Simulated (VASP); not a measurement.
# Al2Cu (I4/mcm) in VASP: notebook, part 2 of 2

VASP 6.6.1.

### 3 Single point, LDA

Contents of INCAR:

```
PREC     = Accurate       # precision mode
ENCUT    = 520            # plane-wave cutoff, eV
EDIFF    = 1E-6           # SCF threshold, eV
ISMEAR   = 0              # smearing method
SIGMA    = 0.15           # smearing width, eV
LREAL    = False          # projectors in reciprocal space
LASPH    = True           # aspherical terms in the spheres
NELM     = 100            # most SCF steps
ALGO     = Fast           # electronic algorithm
ISIF     = 2              # what is computed and relaxed
LWAVE    = False          # write WAVECAR
LCHARG   = True           # write CHGCAR
GGA      = CA             # functional
LELF     = True           # ELF
LVHAR    = True         
NBANDS   = 26             # bands
```

Contents of KPOINTS:

```
Automatic mesh
0
Gamma
  10 10 10
```

Contents of POSCAR:

```
Al2Cu
1.0
   -2.9660863797      2.9660863797      2.3929504194
    2.9660863797     -2.9660863797      2.3929504194
    2.9660863797      2.9660863797     -2.3929504194
Al Cu
4 2
Direct
    0.1595950106      0.6595950106      0.8191900212
    0.6595950106      0.8404049894      0.5000000000
    0.8404049894      0.3404049894      0.1808099788
    0.3404049894      0.1595950106      0.5000000000
    0.7500000000      0.7500000000      0.0000000000
    0.2500000000      0.2500000000      0.0000000000
```

Potentials or basis: VASP PAW LDA potentials, release 64 (Al, Cu).

Command:

```bash
$ cat potpaw_LDA.64/Al/POTCAR potpaw_LDA.64/Cu/POTCAR > POTCAR
$ mpirun -np 1 vasp_std > vasp.out
```

OUTCAR:

```text
PREC = Accurate
   ENCUT = 520
   EDIFF = 1E-6
   ISMEAR = 0
   LREAL = False
   LASPH = True
   NELM = 100
   ISIF = 2
   GGA = CA

 ion  position               nearest neighbor table
   1  0.160  0.660  0.819-   5 2.53   6 2.53   5 2.53   6 2.53   3 2.68   3 2.83   3 2.83   4 3.05
                             2 3.05   2 3.05   4 3.05   4 3.15   2 3.15   2 3.15   4 3.15
   2  0.660  0.840  0.500-   6 2.53   5 2.53   5 2.53   6 2.53   4 2.68   4 2.83   4 2.83   3 3.05
                             1 3.05   1 3.05   3 3.05   1 3.15   3 3.15   1 3.15   3 3.15
   3  0.840  0.340  0.181-   5 2.53   6 2.53   5 2.53   6 2.53   1 2.68   1 2.83   1 2.83   2 3.05
                             4 3.05   4 3.05   2 3.05   2 3.15   4 3.15   4 3.15   2 3.15
   4  0.340  0.160  0.500-   5 2.53   6 2.53   6 2.53   5 2.53   2 2.68   2 2.83   2 2.83   1 3.05
                             1 3.05   3 3.05   3 3.05   1 3.15   3 3.15   3 3.15   1 3.15
   5  0.750  0.750  0.000-   6 2.39   6 2.39   1 2.53   2 2.53   3 2.53   4 2.53   2 2.53   4 2.53
                             1 2.53   3 2.53
   6  0.250  0.250  0.000-   5 2.39   5 2.39   1 2.53   3 2.53   4 2.53   3 2.53   4 2.53   1 2.53
                             2 2.53   2 2.53

  LATTYP: Found a body centered tetragonal cell.
 ALAT       =     5.9321727594
 C/A-ratio  =     0.8067703071

  Lattice vectors:

 A1 = (  -2.9660863797,   2.9660863797,   2.3929504194)
 A2 = (   2.9660863797,  -2.9660863797,   2.3929504194)
 A3 = (   2.9660863797,   2.9660863797,  -2.3929504194)

Analysis of symmetry for initial positions (statically):
=====================================================================
 Subroutine PRICEL returns:
 Original cell was already a primitive cell.

 Routine SETGRP: Setting up the symmetry group for a
 body centered tetragonal supercell.

 Subroutine GETGRP returns: Found 16 space group operations
 (whereof  8 operations were pure point group operations)
 out of a pool of 16 trial point group operations.

The static configuration has the point symmetry C_4h.
 The point group associated with its full space group is D_4h.

Analysis of symmetry for dynamics (positions and initial velocities):
=====================================================================
[... 146 lines left out ...]
   AEXX    =    0.0000 exact exchange contribution
   IVDW    =     0    specifies the selected vdW correction
   LEPSILON=     F    determine dielectric tensor
   LRPA    =     F    only Hartree local field effects (RPA)
 non-spin polarized calculation
 RMM-DIIS sequential band-by-band and
 Gauss-broadening in eV      SIGMA  =   0.15
  energy-cutoff  :      520.00
  volume of cell :       84.21
 maximum number of plane-waves:      2291
   NGX = 17   NGY = 17   NGZ = 17

 number of electron      34.0000044 magnetization

 Free energy of the ion-electron system (eV)
  ---------------------------------------------------
  ext. energy  EPLUGINS =         0.00000000
  ---------------------------------------------------
  free energy    TOTEN  =       -27.29850646 eV

  energy without entropy =      -27.27880670  energy(sigma->0) =      -27.28865658

 E-fermi :   8.4350     XC(G=0): -11.3156

 val. band max:        8.4252994105   @ k =  -0.1000   0.3000   0.1000
 cond. band min:       8.4461334174   @ k =  -0.3000  -0.3000   0.2000
 fundamental gap:      0.0208340069
 Fermi energy:         8.4349697495

 k-point     1 :       0.0000    0.0000    0.0000
  band No.  band energies     occupation
      1      -2.7133      2.00000
      2       2.7908      2.00000
      3       2.9626      2.00000
      4       2.9626      2.00000
      5       2.9770      2.00000
      6       3.9319      2.00000
[... 685 lines left out ...]
     25      15.6926      0.00000
     26      15.7259      0.00000

 [... further k-points ...]

------------------------ aborting loop because EDIFF is reached ----------------------------------------

  FORCE on cell =-STRESS in cart. coord.  units (eV):
  Direction    XX          YY          ZZ          XY          YZ          ZX
  --------------------------------------------------------------------------------------
  -------------------------------------------------------------------------------------
  Total        0.2561580      0.2561580      0.1710394      0.0000000      0.0000000      0.0000000
  in kB        4.8736828      4.8736828      3.2542092      0.0000000      0.0000000      0.0000000
  external PRESSURE =       4.3338583 kB  Pullay stress =       0.0000000 kB

 VOLUME and BASIS-vectors are now :
 -----------------------------------------------------------------------------
  energy-cutoff  :      520.00
  volume of cell :       84.21
      direct lattice vectors                 reciprocal lattice vectors
    -2.966086380  2.966086380  2.392950419     0.000000000  0.168572299  0.208947079
     2.966086380 -2.966086380  2.392950419     0.168572299  0.000000000  0.208947079
     2.966086380  2.966086380 -2.392950419     0.168572299  0.168572299  0.000000000

 POSITION                                       TOTAL-FORCE (eV/Angst)
 -----------------------------------------------------------------------------------
      3.91283      0.94675     -0.00000        -0.003283     -0.003283      0.000000
      2.01934      0.94675      2.39295         0.003283     -0.003283     -0.000000
     -0.94675      2.01934      2.39295         0.003283      0.003283      0.000000
      0.94675      2.01934      0.00000        -0.003283      0.003283     -0.000000
      0.00000      0.00000      3.58943        -0.000000     -0.000000     -0.000000
      0.00000      0.00000      1.19648        -0.000000     -0.000000     -0.000000
 -----------------------------------------------------------------------------------
    total drift:                                0.000000     -0.000000      0.000000

  FREE ENERGIE OF THE ION-ELECTRON SYSTEM (eV)
  ---------------------------------------------------
  free  energy   TOTEN  =       -27.2985064598 eV

  energy  without entropy=      -27.2788066957  energy(sigma->0) =      -27.28865658
```

stdout:

```text
POSCAR found type information on POSCAR AlCu
 POSCAR found :  2 types and       6 ions
 scaLAPACK will be used
 LDA part: xc-table for (Slater(with rela. corr.)+CA(PZ))
 , standard interpolation
 POSCAR, INCAR and KPOINTS ok, starting setup
 FFT: planning ... GRIDC
 FFT: planning ... GRID_SOFT
 FFT: planning ... GRID
 WAVECAR not read
 entering main loop
```

Wall time 4.2 min (1 thread of Intel Xeon Platinum 8488C (Sapphire Rapids), shared host); peak memory 0.31 GiB.

What came out:

* Free energy: -27.2985 eV
* Pressure: 0.4 GPa
* Largest force: 0.005 eV/Å
* Band gap on the k mesh: zero (bands 17 and 18 overlap by 4.47 eV)

Forces on the atoms (eV/Å):
```
Al  -0.003 -0.003  0.000
Al   0.003 -0.003  0.000
Al   0.003  0.003  0.000
Al  -0.003  0.003  0.000
Cu   0.000  0.000  0.000
Cu   0.000  0.000  0.000
```

Levels at points of the mesh, in eV from the Fermi level:
```
           k point  band 13  band 14  band 15  band 16  band 17  band 18  band 19  band 20  band 21  band 22
(0.00, 0.00, 0.00)    -3.05    -2.01    -1.49    -1.30    -1.30    -0.86    -0.20     0.09     1.58     1.58
(0.50, 0.00, 0.00)    -3.23    -3.23    -2.73    -2.73     0.25     0.25     4.20     4.20     4.46     4.46
(0.50, 0.50, 0.00)    -2.96    -2.92    -1.54    -1.32    -0.90    -0.71     0.87     1.34     4.75     4.80
(0.50, 0.50, 0.50)    -3.53    -3.45    -3.45    -1.91     2.65     2.98     2.98     3.43     4.27     4.93
```

### 4 Relaxation of cell and atoms, LDA

This run uses another cell than the first one, of 14.96 Å³/atom.

Contents of INCAR:

```
SYSTEM = Al2Cu
ALGO = Fast
EDIFF = 1E-6
EDIFFG = -0.005
ENCUT = 600
IBRION = 2
ISIF = 3
ISMEAR = 0
LASPH = .True.
LCHARG = .False.
LREAL = .False.
LWAVE = .False.
NELM = 60
NSW = 100
PREC = Accurate
SIGMA = 0.1
```

Contents of KPOINTS:

```
k-points
0
Gamma
  10 10 10
  0 0 0
```

Contents of POSCAR:

```
Al2Cu
1.0
   -3.0335000000      3.0335000000      2.4385000000
    3.0335000000     -3.0335000000      2.4385000000
    3.0335000000      3.0335000000     -2.4385000000
Al Cu
4 2
Direct
    0.1581000000      0.6581000000      0.8162000000
    0.6581000000      0.8419000000      0.5000000000
    0.8419000000      0.3419000000      0.1838000000
    0.3419000000      0.1581000000      0.5000000000
    0.7500000000      0.7500000000      0.0000000000
    0.2500000000      0.2500000000      0.0000000000
```

Command:

```bash
$ cat potpaw_LDA.64/Al/POTCAR potpaw_LDA.64/Cu/POTCAR > POTCAR
$ mpirun -np 1 vasp_std > vasp.out
```

It took 20 min on 1 thread of Intel Xeon Platinum 8488C (Sapphire Rapids), shared host; peak memory 0.36 GiB.

The run converged. Its results:

* Free energy: -27.2942 eV
* Relaxed volume: 14.08 Å³/atom
* Relaxed cell: a = 4.835 Å, b = 4.835 Å, c = 4.835 Å, α = 104.20°, β = 104.20°, γ = 120.63°
* Space group after relaxing (to 0.1 Å): I4/mcm (No. 140)
* Energy gained by relaxing: 18.5 meV/atom
* Ionic steps: 6
* Pressure after relaxing: 0.0 GPa
* Largest force after relaxing: 0.004 eV/Å
* Band gap on the k mesh: zero (bands 17 and 18 overlap by 4.46 eV)

Forces on the atoms (eV/Å):
```
Al  -0.003 -0.003  0.000
Al   0.003 -0.003  0.000
Al   0.003  0.003  0.000
Al  -0.003  0.003  0.000
Cu   0.000  0.000  0.000
Cu   0.000  0.000  0.000
```

Stress tensor (GPa, compression positive):
```
-0.04  0.00  0.00
 0.00 -0.04  0.00
 0.00  0.00  0.04
```

Step by step:
```tsv
step	energy change (eV)	largest force (eV/Å)	pressure (GPa)	volume (Å³)
1	0.0000	0.1270	-5.96	89.76
2	-0.0975	0.0281	2.44	82.72
3	-0.1100	0.0568	0.12	84.35
4	-0.1100	0.0576	-0.03	84.45
5	-0.1106	0.0382	-0.03	84.47
6	-0.1111	0.0037	-0.01	84.50
```

Final structure:
```
CELL_PARAMETERS angstrom
-2.97020 2.97020 2.39459
2.97020 -2.97020 2.39459
2.97020 2.97020 -2.39459
ATOMIC_POSITIONS crystal
Al 0.15962 0.65962 0.81925
Al 0.65962 0.84038 0.50000
Al 0.84038 0.34038 0.18075
Al 0.34038 0.15962 0.50000
Cu 0.75000 0.75000 0.00000
Cu 0.25000 0.25000 0.00000
```

Levels at points of the mesh, in eV from the Fermi level:
```tsv
k point	band 13	band 14	band 15	band 16	band 17	band 18	band 19	band 20	band 21
(0.00, 0.00, 0.00)	-3.03	-2.00	-1.47	-1.28	-1.28	-0.85	-0.21	0.10	1.58
(0.50, 0.00, 0.00)	-3.22	-3.22	-2.71	-2.71	0.25	0.25	4.19	4.19	4.45
(0.50, 0.50, 0.00)	-2.94	-2.90	-1.54	-1.31	-0.90	-0.70	0.87	1.33	4.75
(0.50, 0.50, 0.50)	-3.52	-3.43	-3.43	-1.90	2.65	2.99	2.99	3.43	4.26
```

### 5 Summary

```tsv
task	cell	cutoff (eV)	smearing	gap on the mesh (eV)	pressure (GPa)
single point	a = 4.829 Å, angles 104.2, 104.2, 120.6°, 6 atoms, atomic positions A	520	gaussian 0.1 eV	none	0.5
single point	a = 4.829 Å, angles 104.2, 104.2, 120.6°, 6 atoms, atomic positions A	520	gaussian 0.15 eV	none	0.4
relaxation of cell and atoms	relaxed from a = 4.935 Å, angles 104.1, 104.1, 120.8°, 6 atoms, atomic positions B	600	gaussian 0.1 eV	none	0.0
```

Alike in all rows: level LDA; potentials or basis VASP PAW LDA potentials, release 64 (Al, Cu); no spin polarisation; k mesh 10 × 10 × 10.

Absolute energies hang on the potentials; compare differences alone.

The gap in the log of VASP goes by the Fermi energy; the results here count the filled bands.